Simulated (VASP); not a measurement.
Si16C15 (a cell with a defect), 31 atoms in the cell. The cell holds a defect, 31 atoms: a = 6.188 Å, b = 6.188 Å, c = 10.129 Å, α = 90.00°, β = 90.00°, γ = 120.00°. 

| Item | Value |
| --- | --- |
| Program | VASP 6.6.1 |
| Task | single point |
| Functional | PBE |
| Potentials or basis | VASP PAW PBE potentials, release 64 (Si, C) |
| Cutoff | 520 eV |
| k mesh | 1 × 1 × 1 |
| Occupations | fermi-dirac, width 0.01 eV |
| Spin | no spin polarisation |
| Dipole correction | no |
| Further INCAR settings | LREAL = Auto; ALGO = Normal; EDIFF = 1e-06; NBANDS = 83 |

Potentials or basis: VASP PAW PBE potentials, release 64 (Si, C).

The run is started by

```sh
$ cat potpaw_PBE.64/Si/POTCAR potpaw_PBE.64/C/POTCAR > POTCAR
$ mpirun -np 1 vasp_gam > vasp.out
```

Hardware: 1 thread of Intel Xeon 8481C (shared host).

How long does it take, and how much memory?

Run time: 82 s on 1 thread of Intel Xeon 8481C, on a shared host, peak memory 0.39 GiB. Counts: scf iterations 15, k points 1.
